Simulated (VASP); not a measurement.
# Pb (Im-3m) in VASP: a series of runs, part 2 of 2

VASP 6.6.1. The steps go on from the part before.

### Step 4. Relaxation of cell and atoms, LDA, target pressure 180 GPa, at which the enthalpy is minimised

Input file INCAR:

```
ALGO     = Normal         # electronic algorithm
EDIFF    = 1E-7           # SCF threshold, eV
EDIFFG   = -0.005         # ionic threshold
ENCUT    = 500            # plane-wave cutoff, eV
GGA_COMPAT= False        
IBRION   = 2              # ionic algorithm
ISIF     = 3              # what is computed and relaxed
ISMEAR   = -1             # smearing method
LASPH    = True           # aspherical terms in the spheres
LCHARG   = False          # write CHGCAR
LREAL    = False          # projectors in reciprocal space
LWAVE    = False          # write WAVECAR
NELM     = 120            # most SCF steps
NELMIN   = 4            
NSW      = 32             # ionic steps
PREC     = Accurate       # precision mode
PSTRESS  = 1800.0       
SIGMA    = 0.08           # smearing width, eV
```

Input file KPOINTS:

```
k-points
0
Gamma
  17 17 17
```

Input file POSCAR:

```
Pb
1.0
   -1.5484418923      1.5484418923      1.5484418923
    1.5484418923     -1.5484418923      1.5484418923
    1.5484418923      1.5484418923     -1.5484418923
Pb
1
Direct
    0.0000000000      0.0000000000      0.0000000000
```

Potentials or basis: VASP PAW LDA potentials, release 64 (Pb_d).

Command:

```
$ cat potpaw_LDA.64/Pb_d/POTCAR > POTCAR
$ mpirun -np 1 vasp_std > vasp.out
```

OUTCAR:

```text
EDIFF = 1E-7
   EDIFFG = -0.005
   ENCUT = 500
   IBRION = 2
   ISIF = 3
   ISMEAR = -1
   LASPH = True
   LREAL = False
   NELM = 120
   NELMIN = 4
   NSW = 32
   PREC = Accurate
   PSTRESS = 1800.0

 ion  position               nearest neighbor table
   1  0.000  0.000  0.000-

  LATTYP: Found a body centered cubic cell.
 ALAT       =     3.0968837846

  Lattice vectors:

 A1 = (  -1.5484418923,   1.5484418923,   1.5484418923)
 A2 = (   1.5484418923,  -1.5484418923,   1.5484418923)
 A3 = (   1.5484418923,   1.5484418923,  -1.5484418923)

Analysis of symmetry for initial positions (statically):
=====================================================================
 Subroutine PRICEL returns:
 Original cell was already a primitive cell.

 Routine SETGRP: Setting up the symmetry group for a
 body centered cubic supercell.

 Subroutine GETGRP returns: Found 48 space group operations
 (whereof 48 operations were pure point group operations)
 out of a pool of 48 trial point group operations.

The static configuration has the point symmetry O_h .

Analysis of symmetry for dynamics (positions and initial velocities):
=====================================================================
 Subroutine PRICEL returns:
 Original cell was already a primitive cell.

 Routine SETGRP: Setting up the symmetry group for a
 body centered cubic supercell.

 Subroutine GETGRP returns: Found 48 space group operations
 (whereof 48 operations were pure point group operations)
 out of a pool of 48 trial point group operations.

The dynamic configuration has the point symmetry O_h .

 Subroutine INISYM returns: Found 48 space group operations
 (whereof 48 operations are pure point group operations),
 and found     1 'primitive' translations

[... 124 lines left out ...]
 non-spin polarized calculation
  energy-cutoff  :      500.00
  volume of cell :       14.85
 maximum number of plane-waves:       386
   NGX =  9   NGY =  9   NGZ =  9

--------------------------------------- Ionic step        1  -------------------------------------------

 number of electron      14.0000003 magnetization

 Free energy of the ion-electron system (eV)
  ---------------------------------------------------
  ext. energy  EPLUGINS =         0.00000000
  ---------------------------------------------------
  free energy    TOTEN  =        -0.09257513 eV

  energy without entropy =       -0.08751406  energy(sigma->0) =       -0.09004460

------------------------ aborting loop because EDIFF is reached ----------------------------------------

  FORCE on cell =-STRESS in cart. coord.  units (eV):
  Direction    XX          YY          ZZ          XY          YZ          ZX
  --------------------------------------------------------------------------------------
  -------------------------------------------------------------------------------------
  Total       16.8252854     16.8252854     16.8252854     -0.0000000      0.0000000     -0.0000000
  in kB     1815.2159219   1815.2159219   1815.2159219     -0.0000000      0.0000000     -0.0000000
  external PRESSURE =      15.2159219 kB  Pullay stress =    1800.0000000 kB
[... 61 lines left out ...]
--------------------------------------- Ionic step        3  -------------------------------------------

 number of electron      14.0000002 magnetization

 Free energy of the ion-electron system (eV)
  ---------------------------------------------------
  ext. energy  EPLUGINS =         0.00000000
  ---------------------------------------------------
  free energy    TOTEN  =        -0.12807183 eV

  energy without entropy =       -0.12299695  energy(sigma->0) =       -0.12553439

 E-fermi :  19.1586     XC(G=0): -14.3445

 val. band max:       19.1434005721   @ k =  -0.2941   0.3529   0.1176
 cond. band min:      19.2662094331   @ k =  -0.3529   0.4118   0.2941
 fundamental gap:      0.1228088610
 Fermi energy:        19.1586201899

 k-point     1 :       0.0000    0.0000    0.0000
  band No.  band energies     occupation
      1      -0.5562      2.00000
      2      -0.5562      2.00000
      3      -0.5562      2.00000
      4      -0.4959      2.00000
      5       0.8498      2.00000
      6       0.8498      2.00000
      7      29.4221      0.00000
      8      29.4221      0.00000
      9      29.4221      0.00000
     10      35.3033      0.00000
     11      35.3033      0.00000
[... 309 lines left out ...]
 k-point    24 :       0.1765    0.1765    0.0000
  band No.  band energies     occupation
      1      -0.9691      2.00000
      2      -0.6062      2.00000
      3       0.3203      2.00000
      4       0.5638      2.00000
      5       0.9236      2.00000
      6       3.8992      2.00000
      7      21.1793      0.00000
      8      23.1084      0.00000
      9      27.0814      0.00000
     10      31.1797      0.00000
     11      34.4206      0.00000

 [... further k-points ...]

------------------------ aborting loop because EDIFF is reached ----------------------------------------

  FORCE on cell =-STRESS in cart. coord.  units (eV):
  Direction    XX          YY          ZZ          XY          YZ          ZX
  --------------------------------------------------------------------------------------
  -------------------------------------------------------------------------------------
  Total       16.7192263     16.7192263     16.7192263     -0.0000000     -0.0000000      0.0000000
  in kB     1799.9601246   1799.9601246   1799.9601246     -0.0000000     -0.0000000      0.0000000
  external PRESSURE =      -0.0398754 kB  Pullay stress =    1800.0000000 kB
[... 20 lines left out ...]
  energy  without entropy=       -0.1229969542  energy(sigma->0) =       -0.12553439

  enthalpy is  TOTEN    =        16.5915249105 eV   P V=       16.7195967374

 reached required accuracy - stopping structural energy minimisation
```

Wall time 38 s (1 thread of Intel Xeon 8481C, shared host); peak memory 0.14 GiB.

Results:

| Property | Result |
| --- | --- |
| Free energy | -0.1281 eV |
| Relaxed volume | 14.88 Å³/atom |
| Relaxed cell | a = 2.684 Å, b = 2.684 Å, c = 2.684 Å, α = 109.47°, β = 109.47°, γ = 109.47° |
| Space group after relaxing (to 0.1 Å) | Im-3m (No. 229) |
| Energy change on relaxing (the run minimises the enthalpy) | -35.5 meV/atom |
| Ionic steps | 3 |
| Pressure after relaxing | 180.0 GPa |
| Band gap on the k mesh | zero (bands 7 and 8 overlap by 14.76 eV) |

Step by step:
```tsv
step	energy change (eV)	largest force (eV/Å)	pressure (GPa)	volume (Å³)
1	0.0000	0.0000	181.52	14.85
2	-0.3319	0.0000	167.19	15.16
3	-0.0355	0.0000	180.00	14.88
```

Final structure:
```
CELL_PARAMETERS angstrom
-1.54953 1.54953 1.54953
1.54953 -1.54953 1.54953
1.54953 1.54953 -1.54953
ATOMIC_POSITIONS crystal
Pb 0.00000 0.00000 0.00000
```

Caveat: the cell is relaxed towards a set pressure, so the run minimises the enthalpy, not the energy; spin-orbit coupling is left out, which moves the levels of the heavy elements.

### Step 5. Single point, LDA

Input file INCAR:

```
  PREC = Accurate
  ENCUT = 500
  EDIFF = 1E-6
  ISMEAR = -1
  SIGMA = 0.08
  LREAL = F
  LASPH = T
  NELM = 120
  ALGO = Normal
  ISIF = 2
  LWAVE = F
  LCHARG = F
  GGA = CA
  NBANDS = 13
  GGA_COMPAT = F
```

Input file KPOINTS:

```
Automatic mesh
0
Gamma
  17 17 17
```

Input file POSCAR:

```
Pb
1.0
   -1.5483357237      1.5483357237      1.5483357237
    1.5483357237     -1.5483357237      1.5483357237
    1.5483357237      1.5483357237     -1.5483357237
Pb
1
Direct
    0.0000000000      0.0000000000      0.0000000000
```

Command:

```
$ cat potpaw_LDA.64/Pb_d/POTCAR > POTCAR
$ mpirun -np 1 vasp_std > vasp.out
```

Run time: 14 s. Hardware: 1 thread of Intel Xeon 8481C, shared host; peak memory 0.14 GiB.

It converged, with:

```
Free energy            : -0.0891 eV
Pressure               : 181.7 GPa
Band gap on the k mesh : zero (bands 7 and 8 overlap by 14.75 eV)
```

Levels at points of the mesh, in eV from the Fermi level:
```
           k point  band 3  band 4  band 5  band 6  band 7  band 8  band 9  band 10  band 11  band 12
(0.00, 0.00, 0.00)  -19.73  -19.69  -18.32  -18.32   10.25   10.25   10.25    16.18    16.18    16.18
```

Caveat: the cell stands under pressure; spin-orbit coupling is left out, which moves the levels of the heavy elements.

### Step 6. Overview

```csv
task,cell,gap on the mesh (eV),pressure (GPa)
single point,"a = 2.682 Å, angles 109.5°, 1 atom",none,181.7
relaxation of cell and atoms,"relaxed to 180 GPa from a = 2.689 Å, angles 109.5°, 1 atom",none,180.0
relaxation of cell and atoms,"relaxed to 180 GPa from a = 2.682 Å, angles 109.5°, 1 atom",none,180.0
```

Alike in all rows: level LDA; potentials or basis VASP PAW LDA potentials, release 64 (Pb_d); no spin polarisation; k mesh 17 × 17 × 17; cutoff (eV) 500; smearing fermi-dirac 0.08 eV.

Caveats: spin-orbit coupling is left out, which moves the levels of the heavy elements; the cell is relaxed towards a set pressure, so the run minimises the enthalpy, not the energy (at least some runs); the cell stands under pressure (at least some runs).

Absolute energies hang on the potentials; compare differences alone.

The gap in the log of VASP goes by the Fermi energy; the results here count the filled bands.